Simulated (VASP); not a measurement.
# SiC (R3m) in VASP: notebook

The runs below take SiC through single point, with r2SCAN.

Everything below comes from runs of VASP 6.6.1. Logs are shortened: lines on timing, memory, paths and dates and some standing lists are left out, and cuts for length are marked.

## (1) The cell of the first run

It takes space group R3m (No. 160, trigonal). The conventional cell has a = 6.161 Å, b = 6.161 Å, c = 7.545 Å, α = 90.00°, β = 90.00°, γ = 120.00°. Within 2.4 Å of Si (site symmetry 3m) lie 4 C at 1.83 to 2.09 Å. Within 2.5 Å of Si (site symmetry m) lie 4 C at 1.89 Å. Within 2.5 Å of C (site symmetry 3m) lie 4 Si at 1.89 to 2.09 Å. C (site symmetry m) has 4 Si at 1.83 to 1.89 Å within 2.4 Å.

## (2) Single point, r2SCAN (atom 1 (Si) moved -0.200 Å towards its neighbour atom 5 (C) at 1.886 Å)

Contents of POSCAR:

```
SiC
1.0
    4.3562899640      0.0000000000      0.0000000000
    0.0000000000     -4.3562899640      0.0000000000
    0.0000000000      0.0000000000     -4.3562899640
Si C
4 4
Direct
    0.0265065124      0.0265065124      0.0265065124
    0.5000000000      0.5000000000      0.0000000000
    0.5000000000      0.0000000000      0.5000000000
    0.0000000000      0.5000000000      0.5000000000
    0.7500000000      0.7500000000      0.7500000000
    0.2500000000      0.2500000000      0.7500000000
    0.2500000000      0.7500000000      0.2500000000
    0.7500000000      0.2500000000      0.2500000000
```

Contents of INCAR.step1:

```
PREC = Accurate
ENCUT = 520
ISMEAR = 0
SIGMA = 0.05
LREAL = F
LASPH = T
NELM = 100
NBANDS = 26
GGA = PE
ALGO = Normal
EDIFF = 1E-4
LWAVE = T
LCHARG = F
```

Contents of INCAR.step2:

```
PREC = Accurate
ENCUT = 520
EDIFF = 1E-6
ISMEAR = 0
SIGMA = 0.05
LREAL = F
LASPH = T
NELM = 100
ALGO = Normal
ISIF = 2
LWAVE = F
LCHARG = F
METAGGA = R2SCAN
LMIXTAU = T
NBANDS = 26
ISTART = 1
```

Contents of KPOINTS:

```
regular mesh
0
Gamma
  6 6 6
```

Potentials or basis: VASP PAW PBE potentials, release 64 (Si, C).

On the command line:

```
$ cat potpaw_PBE.64/Si/POTCAR potpaw_PBE.64/C/POTCAR > POTCAR
$ cp INCAR.step1 INCAR
$ mpirun -np 1 vasp_std > vasp.out
$ cp INCAR.step2 INCAR
$ mpirun -np 1 vasp_std > vasp.out
```

OUTCAR:

```text
PREC = Accurate
   ENCUT = 520
   EDIFF = 1E-6
   ISMEAR = 0
   LREAL = F
   LASPH = T
   NELM = 100
   ISIF = 2
   METAGGA = R2SCAN
   ISTART = 1

 ion  position               nearest neighbor table
   1  0.027  0.027  0.027-   6 1.83   7 1.83   8 1.83   5 2.09   3 2.92   4 2.92   2 2.92   3 3.09
                             4 3.09   2 3.09   4 3.09   2 3.09   3 3.09
   2  0.500  0.500  0.000-   5 1.89   6 1.89   7 1.89   8 1.89   1 2.92   3 3.08   4 3.08   3 3.08
                             4 3.08   3 3.08   3 3.08   4 3.08   4 3.08   1 3.09   1 3.09
   3  0.500  0.000  0.500-   5 1.89   6 1.89   7 1.89   8 1.89   1 2.92   2 3.08   4 3.08   2 3.08
                             2 3.08   4 3.08   2 3.08   4 3.08   4 3.08   1 3.09   1 3.09
   4  0.000  0.500  0.500-   5 1.89   6 1.89   7 1.89   8 1.89   1 2.92   2 3.08   3 3.08   2 3.08
                             3 3.08   2 3.08   3 3.08   2 3.08   3 3.08   1 3.09   1 3.09
   5  0.750  0.750  0.750-   2 1.89   3 1.89   4 1.89   1 2.09
   6  0.250  0.250  0.750-   1 1.83   2 1.89   3 1.89   4 1.89
   7  0.250  0.750  0.250-   1 1.83   2 1.89   3 1.89   4 1.89
   8  0.750  0.250  0.250-   1 1.83   2 1.89   3 1.89   4 1.89

  LATTYP: Found a simple cubic cell.
 ALAT       =     4.3562899640

  Lattice vectors:

 A1 = (   4.3562899640,   0.0000000000,   0.0000000000)
 A2 = (   0.0000000000,  -4.3562899640,   0.0000000000)
 A3 = (   0.0000000000,   0.0000000000,  -4.3562899640)

Analysis of symmetry for initial positions (statically):
=====================================================================
 Subroutine PRICEL returns:
 Original cell was already a primitive cell.

 Routine SETGRP: Setting up the symmetry group for a
 simple cubic supercell.

 Subroutine GETGRP returns: Found  6 space group operations
 (whereof  6 operations were pure point group operations)
 out of a pool of 48 trial point group operations.

The static configuration has the point symmetry C_3v.

Analysis of symmetry for dynamics (positions and initial velocities):
=====================================================================
 Subroutine PRICEL returns:
 Original cell was already a primitive cell.

 Routine SETGRP: Setting up the symmetry group for a
 simple cubic supercell.

 Subroutine GETGRP returns: Found  6 space group operations
 (whereof  6 operations were pure point group operations)
 out of a pool of 48 trial point group operations.

The dynamic configuration has the point symmetry C_3v.

 Subroutine INISYM returns: Found  6 space group operations
 (whereof  6 operations are pure point group operations),
 and found     1 'primitive' translations

----------------------------------------------------------------------------------------

                                     Primitive cell

  volume of cell :      82.6705

  direct lattice vectors                    reciprocal lattice vectors
     4.356289964  0.000000000  0.000000000     0.229553131  0.000000000  0.000000000
     0.000000000 -4.356289964  0.000000000     0.000000000 -0.229553131  0.000000000
     0.000000000  0.000000000 -4.356289964     0.000000000  0.000000000 -0.229553131

  length of vectors
     4.356289964  4.356289964  4.356289964     0.229553131  0.229553131  0.229553131

  position of ions in fractional coordinates (direct lattice)
     0.026506512  0.026506512  0.026506512
     0.500000000  0.500000000  0.000000000
     0.500000000  0.000000000  0.500000000
     0.000000000  0.500000000  0.500000000
     0.750000000  0.750000000  0.750000000
     0.250000000  0.250000000  0.750000000
     0.250000000  0.750000000  0.250000000
     0.750000000  0.250000000  0.250000000

  ion indices of the primitive-cell ions
   primitive index   ion index
                 1           1
                 2           2
                 3           3
                 4           4
                 5           5
                 6           6
                 7           7
                 8           8

----------------------------------------------------------------------------------------

 KPOINTS: regular mesh

Automatic generation of k-mesh.
 Grid dimensions read from file:
 generate k-points for:    6    6    6

 Generating k-lattice:

  Cartesian coordinates                     Fractional coordinates (reciprocal lattice)
     0.038258855  0.000000000  0.000000000     0.166666667  0.000000000  0.000000000
     0.000000000 -0.038258855  0.000000000     0.000000000  0.166666667  0.000000000
     0.000000000  0.000000000 -0.038258855     0.000000000  0.000000000  0.166666667

  Length of vectors
     0.038258855  0.038258855  0.038258855

  Shift w.r.t. Gamma in fractional coordinates (k-lattice)
     0.000000000  0.000000000  0.000000000

 Subroutine IBZKPT returns following result:
 ===========================================

 Found     32 irreducible k-points:

 Following reciprocal coordinates:
            Coordinates               Weight
  0.000000  0.000000  0.000000      1.000000
  0.166667  0.000000  0.000000      6.000000
  0.333333  0.000000  0.000000      6.000000
  0.500000  0.000000  0.000000      3.000000
  0.166667  0.166667  0.000000      6.000000
 -0.166667  0.166667  0.000000      6.000000
[... 16 lines left out ...]
 -0.166667  0.333333  0.333333      6.000000
  0.500000  0.333333  0.166667     12.000000
 [... further k-points ...]
   k-points           NKPTS =     32   k-points in BZ     NKDIM =     32   number of bands    NBANDS=     26
   number of dos      NEDOS =    301   number of ions     NIONS =      8
   total plane-waves  NPLWV =  32768
   dimension x,y,z NGX =    32 NGY =   32 NGZ =   32
   dimension x,y,z NGXF=    64 NGYF=   64 NGZF=   64
   ions per type =               4   4
   NGX,Y,Z   is equivalent  to a cutoff of  12.21, 12.21, 12.21 a.u.
   NGXF,Y,Z  is equivalent  to a cutoff of  24.42, 24.42, 24.42 a.u.
 SYSTEM =  unknown system
   PREC   = accura    normal or accurate (medium, high low for compatibility)
   ISTART =      1    job   : 0-new  1-cont  2-samecut
   ICHARG =      0    charge: 1-file 2-atom 10-const
   ISPIN  =      1    spin polarized calculation?
   LNONCOLLINEAR =      F non collinear calculations
   LSORBIT =      F    spin-orbit coupling
   LASPH  =      T    aspherical Exc in radial PAW
   ENCUT  =  520.0 eV  38.22 Ry    6.18 a.u.   8.10  8.10  8.10*2*pi/ulx,y,z
   NELM   =    100;   NELMIN=  2; NELMDL=  0     # of ELM steps
   EDIFF  = 0.1E-05   stopping-criterion for ELM
   LREAL  =      F    real-space projection
   EDIFFG = 0.1E-04   stopping-criterion for IOM
   NSW    =      0    number of steps for IOM
   IBRION =     -1    ionic relax: 0-MD 1-quasi-New 2-CG
   NFREE  =      0    steps in history (QN), initial steepest desc. (CG)
   ISIF   =      2    stress and relaxation
   ISYM   =      2    0-nonsym 1-usesym 2-fastsym
   POTIM  = 0.5000    time-step for ionic-motion
   TEBEG  =    0.0;   TEEND  =   0.0 temperature during run
   PSTRESS=    0.0 pullay stress
   NELECT =      32.0000    total number of electrons
   NUPDOWN=      -1.0000    fix difference up-down
   EMIN   =  10.00;   EMAX   =-10.00  energy-range for DOS
   EFERMI =   0.00;   METHOD = LEGACY
   ISMEAR =     0;   SIGMA  =   0.05  broadening in eV -4-tet -1-fermi 0-gaus
   EFERMI_NEDOS =   21; number of points for ismear=-14 and -15
   IALGO  =     38    algorithm
   IMIX   =      4    mixing-type and parameters
     AMIX     =   0.40;   BMIX     =  1.00
     AMIX_MAG =   1.60;   BMIX_MAG =  1.00
  volume/ion in A,a.u.               =      10.33        69.74
  Fermi-wavevector in a.u.,A,eV,Ry     =   1.193094  2.254621 19.367534  1.423474
  Thomas-Fermi vector in A             =   2.329117
   LORBIT       =      0    0 simple, 1 ext, 2 COOP (PROOUT), +10 PAW based schemes
   METAGGA = R2SCAN    functional components
   LHFCALC =     F    Hartree Fock is set to
   AEXX    =    0.0000 exact exchange contribution
   IVDW    =     0    specifies the selected vdW correction
   LEPSILON=     F    determine dielectric tensor
   LRPA    =     F    only Hartree local field effects (RPA)
 non-spin polarized calculation
 Gauss-broadening in eV      SIGMA  =   0.05
  energy-cutoff  :      520.00
  volume of cell :       82.67
 maximum number of plane-waves:      2272
   NGX = 17   NGY = 17   NGZ = 17

 number of electron      32.0000007 magnetization

 Free energy of the ion-electron system (eV)
  ---------------------------------------------------
  ext. energy  EPLUGINS =         0.00000000
  ---------------------------------------------------
  free energy    TOTEN  =       -76.85994334 eV

  energy without entropy =      -76.85994334  energy(sigma->0) =      -76.85994334

 E-fermi :   8.6345     XC(G=0): -11.9398

 val. band max:        8.3648408690   @ k =   0.0000   0.0000   0.0000
 cond. band min:       8.9781558058   @ k =   0.0000   0.0000   0.0000
 fundamental gap:      0.6133149368
 Fermi energy:         8.6344833417

 k-point     1 :       0.0000    0.0000    0.0000
  band No.  band energies     occupation
      1      -8.2493      2.00000
      2      -3.3258      2.00000
      3      -3.3258      2.00000
      4      -2.7587      2.00000
      5      -0.1094      2.00000
      6      -0.1094      2.00000
[... 18 lines left out ...]
     25      15.9686      0.00000
     26      15.9686      0.00000

 k-point     2 :       0.1667    0.0000    0.0000
  band No.  band energies     occupation
      1      -8.0636      2.00000
      2      -4.0460      2.00000
      3      -3.2800      2.00000
      4      -2.8247      2.00000
      5       0.0395      2.00000
      6       0.0806      2.00000
[... 18 lines left out ...]
     25      16.4480      0.00000
[... 608 lines left out ...]
     25      17.4740      0.00000
     26      17.7766      0.00000

 k-point    24 :       0.5000    0.3333    0.1667
  band No.  band energies     occupation
      1      -5.9792      2.00000
      2      -5.6209      2.00000
      3      -4.3584      2.00000
      4      -3.8386      2.00000
      5      -0.0536      2.00000
      6       0.3593      2.00000
[... 18 lines left out ...]
     25      17.3367      0.00000
     26      17.6849      0.00000

 [... further k-points ...]

------------------------ aborting loop because EDIFF is reached ----------------------------------------

  FORCE on cell =-STRESS in cart. coord.  units (eV):
  Direction    XX          YY          ZZ          XY          YZ          ZX
  --------------------------------------------------------------------------------------
  -------------------------------------------------------------------------------------
  Total        0.4624352      0.4624352      0.4624352      0.4380408     -0.4380408      0.4380408
  in kB        8.9621270      8.9621270      8.9621270      8.4893572     -8.4893572      8.4893572
  external PRESSURE =       8.9621270 kB  Pullay stress =       0.0000000 kB

 VOLUME and BASIS-vectors are now :
 -----------------------------------------------------------------------------
  energy-cutoff  :      520.00
  volume of cell :       82.67
      direct lattice vectors                 reciprocal lattice vectors
     4.356289964  0.000000000  0.000000000     0.229553131  0.000000000  0.000000000
     0.000000000 -4.356289964  0.000000000     0.000000000 -0.229553131  0.000000000
     0.000000000  0.000000000 -4.356289964     0.000000000  0.000000000 -0.229553131

 POSITION                                       TOTAL-FORCE (eV/Angst)
 -----------------------------------------------------------------------------------
      0.11547     -0.11547     -0.11547        -2.390611      2.390611      2.390611
      2.17814     -2.17814      0.00000         0.686077     -0.686077      0.560636
      2.17814      0.00000     -2.17814         0.686077      0.560636     -0.686077
      0.00000     -2.17814     -2.17814        -0.560636     -0.686077     -0.686077
      3.26722     -3.26722     -3.26722         0.579342     -0.579342     -0.579342
      1.08907     -1.08907     -3.26722         0.551452     -0.551452      0.103154
      1.08907     -3.26722     -1.08907         0.551452      0.103154     -0.551452
      3.26722     -1.08907     -1.08907        -0.103154     -0.551452     -0.551452
 -----------------------------------------------------------------------------------
    total drift:                                0.000049     -0.000049     -0.000049

  FREE ENERGIE OF THE ION-ELECTRON SYSTEM (eV)
  ---------------------------------------------------
  free  energy   TOTEN  =       -76.8599433437 eV

  energy  without entropy=      -76.8599433437  energy(sigma->0) =      -76.85994334
```

Run time: 68 s. Hardware: 1 thread of Intel Xeon 6975P-C (Granite Rapids), shared host; peak memory 0.21 GiB.

Results:

```
Free energy            : -76.8599 eV
Pressure               : 0.9 GPa
Largest force          : 4.141 eV/Å
Band gap on the k mesh : 0.61 eV
```

Forces in eV/Å, atoms in the order of the input:
```
Si  -2.391  2.391  2.391
Si   0.686 -0.686  0.561
Si   0.686  0.561 -0.686
Si  -0.561 -0.686 -0.686
C    0.579 -0.579 -0.579
C    0.551 -0.551  0.103
C    0.551  0.103 -0.551
C   -0.103 -0.551 -0.551
```

Caveat: the cell differs from its parent crystal (atom 1 (Si) moved -0.200 Å towards its neighbour atom 5 (C) at 1.886 Å); semilocal functionals underestimate gaps, and a narrow one can read as zero; the PAW data sets were made with another functional, which shifts forces and pressure a little.

## (3) Single point, r2SCAN (atom 1 (Si) moved +0.160 Å towards its neighbour atom 5 (C) at 1.886 Å)

Edit POSCAR of step 2 so:

```diff
@@ -8,3 +8,3 @@
 Direct
-    0.0265065124      0.0265065124      0.0265065124
+   -0.0212052099     -0.0212052099     -0.0212052099
     0.5000000000      0.5000000000      0.0000000000
```

Contents of INCAR.step1:

```
SYSTEM = SiC
  PREC = Accurate
  ENCUT = 520
  ISMEAR = 0
  SIGMA = 0.05
  LREAL = .FALSE.
  LASPH = .TRUE.
  NELM = 100
  NBANDS = 26
  GGA = PE
  ALGO = Normal
  EDIFF = 1E-4
  LWAVE = .TRUE.
  LCHARG = .FALSE.
```

Contents of INCAR.step2:

```
SYSTEM = SiC
  PREC = Accurate
  ENCUT = 520
  EDIFF = 1E-6
  ISMEAR = 0
  SIGMA = 0.05
  LREAL = .FALSE.
  LASPH = .TRUE.
  NELM = 100
  ALGO = Normal
  ISIF = 2
  LWAVE = .FALSE.
  LCHARG = .TRUE.
  METAGGA = R2SCAN
  LMIXTAU = .TRUE.
  LELF = .TRUE.
  LVHAR = .TRUE.
  NBANDS = 26
  ISTART = 1
```

Contents of KPOINTS:

```
regular mesh
0
G
  6 6 6
  0 0 0
```

Potentials or basis: VASP PAW PBE potentials, release 64 (Si, C).

On the command line:

```
$ cat potpaw_PBE.64/Si/POTCAR potpaw_PBE.64/C/POTCAR > POTCAR
$ cp INCAR.step1 INCAR
$ mpirun -np 1 vasp_std > vasp.out
$ cp INCAR.step2 INCAR
$ mpirun -np 1 vasp_std > vasp.out
```

Wall time 62 s (1 thread of Intel Xeon 6975P-C (Granite Rapids), shared host); peak memory 0.2 GiB.

Results (log left out):

```yaml
Free_energy: -76.9187 eV
Pressure: 0.9 GPa
Largest_force: 5.255 eV/Å
Band_gap_on_the_k_mesh: 1.36 eV
```

Forces on the atoms (eV/Å):
```
Si   3.034 -3.034 -3.034
Si  -0.520  0.520 -0.448
Si  -0.520 -0.448  0.520
Si   0.448  0.520  0.520
C   -1.568  1.568  1.568
C   -0.428  0.428  0.017
C   -0.428  0.017  0.428
C   -0.017  0.428  0.428
```

Stress tensor (GPa, compression positive):
```
 0.93 -2.23 -2.23
-2.23  0.93  2.23
-2.23  2.23  0.93
```

Levels at points of the mesh, in eV from the valence-band top:
```csv
k point,band 13,band 14,band 15,band 16,band 17,band 18,band 19,band 20
"(0.00, 0.00, 0.00)",-3.35,-0.32,0.00,0.00,1.36,1.36,2.00,4.64
"(0.50, 0.00, 0.00)",-2.39,-2.33,-1.99,-1.82,4.27,4.45,5.42,5.69
"(0.50, 0.50, 0.00)",-1.65,-1.54,-1.32,-0.96,5.58,5.89,5.96,6.18
"(0.50, 0.50, 0.50)",-1.19,-1.16,-0.80,-0.80,5.65,5.84,5.84,5.88
```

Caveat: the cell differs from its parent crystal (atom 1 (Si) moved +0.160 Å towards its neighbour atom 5 (C) at 1.886 Å); the PAW data sets were made with another functional, which shifts forces and pressure a little. A k mesh can miss the band edges.

## (4) Single point, r2SCAN (atom 1 (Si) moved +0.200 Å towards its neighbour atom 5 (C) at 1.886 Å)

Edit POSCAR of step 3 so:

```diff
@@ -8,3 +8,3 @@
 Direct
-   -0.0212052099     -0.0212052099     -0.0212052099
+   -0.0265065124     -0.0265065124     -0.0265065124
     0.5000000000      0.5000000000      0.0000000000
```

Contents of INCAR.step1:

```
SYSTEM = SiC
ALGO = Normal
EDIFF = 1E-4
ENCUT = 520
GGA = PE
ISMEAR = 0
LASPH = .TRUE.
LCHARG = .FALSE.
LREAL = .FALSE.
LWAVE = .TRUE.
NBANDS = 26
NELM = 80
PREC = Accurate
SIGMA = 0.05
```

Contents of INCAR.step2:

```
SYSTEM = SiC
ALGO = Normal
EDIFF = 1E-6
ENCUT = 520
ISIF = 2
ISMEAR = 0
ISTART = 1
LASPH = .TRUE.
LCHARG = .FALSE.
LMIXTAU = .TRUE.
LREAL = .FALSE.
LWAVE = .FALSE.
METAGGA = R2SCAN
NBANDS = 26
NELM = 80
PREC = Accurate
SIGMA = 0.05
```

Contents of KPOINTS:

```
k-points
0
G
  6 6 6
  0 0 0
```

On the command line:

```
$ cat potpaw_PBE.64/Si/POTCAR potpaw_PBE.64/C/POTCAR > POTCAR
$ cp INCAR.step1 INCAR
$ mpirun -np 1 vasp_std > vasp.out
$ cp INCAR.step2 INCAR
$ mpirun -np 1 vasp_std > vasp.out
```

Wall time 60 s (1 thread of Intel Xeon 6975P-C (Granite Rapids), shared host); peak memory 0.21 GiB.

Results (log left out):

```
Free energy            : -76.6746 eV
Pressure               : 1.6 GPa
Largest force          : 6.990 eV/Å
Band gap on the k mesh : 1.27 eV
```

Forces in eV/Å, atoms in the order of the input:
```
Si   4.036 -4.036 -4.036
Si  -0.647  0.647 -0.559
Si  -0.647 -0.559  0.647
Si   0.559  0.647  0.647
C   -2.221  2.221  2.221
C   -0.522  0.522  0.036
C   -0.522  0.036  0.522
C   -0.036  0.522  0.522
```

Stress tensor (GPa, compression positive):
```
 1.64 -3.15 -3.15
-3.15  1.64  3.15
-3.15  3.15  1.64
```

Levels at points of the mesh, in eV from the valence-band top:
```
           k point  band 14  band 15  band 16  band 17  band 18  band 19
(0.00, 0.00, 0.00)    -0.39     0.00     0.00     1.27     1.27     2.04
(0.50, 0.00, 0.00)    -2.41    -1.99    -1.78     4.19     4.40     5.35
(0.50, 0.50, 0.00)    -1.63    -1.35    -0.90     5.44     5.83     5.91
(0.50, 0.50, 0.50)    -1.18    -0.73    -0.73     5.53     5.78     5.78
```

Caveat: the cell differs from its parent crystal (atom 1 (Si) moved +0.200 Å towards its neighbour atom 5 (C) at 1.886 Å); the PAW data sets were made with another functional, which shifts forces and pressure a little.

[end of part 1 of 2]
